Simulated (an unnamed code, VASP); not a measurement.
## One calculation of Te, two programs

File INCAR:

```
PREC = Accurate
ENCUT = 520
EDIFF = 1E-8
ISMEAR = -1
SIGMA = 0.08
LREAL = False
LASPH = True
NELM = 100
ALGO = Normal
ISIF = 2
LWAVE = False
LCHARG = False
GGA = PE
LEFG = True
NBANDS = 16
```

File KPOINTS:

```
Automatic mesh
0
Gamma
  9 9 6
```

File POSCAR:

```
Te
1.0
    4.3669943424      0.0000000000      0.0000000000
   -2.1834971712      3.7819280387      0.0000000000
    0.0000000000      0.0000000000      5.8040476941
Te
3
Direct
    0.7450000000      0.0000000000      0.3333333333
    0.0000000000      0.7450000000      0.6666666667
    0.2550000000      0.2550000000      0.0000000000
```

Input for the unnamed code:

```yaml
crystal:
  lattice:
    - [4.3669943424, 0.0, 0.0]
    - [-2.1834971712, 3.7819280387, 0.0]
    - [0.0, 0.0, 5.8040476941]
  atoms:
    - { symbol: Te, position: [0.745, 0.0, 0.3333333333] }
    - { symbol: Te, position: [0.0, 0.745, 0.6666666667] }
    - { symbol: Te, position: [0.255, 0.255, 0.0] }
kpoints:
  mp_grid: { grid: [9, 9, 6] }
scf:
  occupations: { method: fermi_dirac, width: 0.08 }
hamiltonian:
  xc: pbe
  pseudopotentials: { kind: all_electron, datasets: crystal }
output:
  forces: true
  stress: true
  eigenvalues: true
  efg: { contact_densities: true }
```

Change from the starting cell: volume scaled by 0.94, crystal datasets.

Alike in both runs: task electric field gradients; functional PBE; k mesh 9 × 9 × 6; occupations fermi-dirac, width 0.08 eV; no spin polarisation.

```csv
,VASP,unnamed code
version,VASP 6.6.1,unnamed code
potentials or method,"VASP PAW PBE potentials, release 64 (Te), cutoff 520 eV","all-electron PAW with datasets made for the crystal, scalar-relativistic"
```

The unnamed code gave:

| Property | Result |
| --- | --- |
| pressure (GPa) | 7.1 |
| traceless stress, the component that is largest in VASP (GPa) | 2.11 |
| rms of the force components (eV/Å) | 0.630 |
| size of Vzz on the site where it differs most (V/Å²) | 567.6 |

Task: What did VASP give for the same quantities?

Result: Pressure (GPa): 7.2; traceless stress, the component that is largest in VASP (GPa): 2.18; rms of the force components (eV/Å): 0.649; size of Vzz on the site where it differs most (V/Å²): 541.3.

Atom by atom the forces differ by 0.019 eV/Å (rms over components). The unnamed code ran all-electron here, and VASP with PAW potentials.

Neither program's run includes spin-orbit coupling.

Cost of the runs:

|  | unnamed code | VASP |
| --- | --- | --- |
| wall time | 6.8 s | not given |
| run on | 1 thread | 1 core |
| processor | Intel Xeon 6975P-C (Granite Rapids) | Intel Xeon 6975P-C (Granite Rapids) |
| launch command | `dft run input.yaml --threads 1 --pin off --max-ram 4096MiB --backend cpu --events-out ev --progress --plain --runs-dir out` | `mpirun -np 1 vasp_std > vasp.out` |

Each time is that of a single run on a host shared with other jobs, which can slow it. A run may also have computed things that aren't shown. The unnamed code was a development build. These times show the scale of the cost.
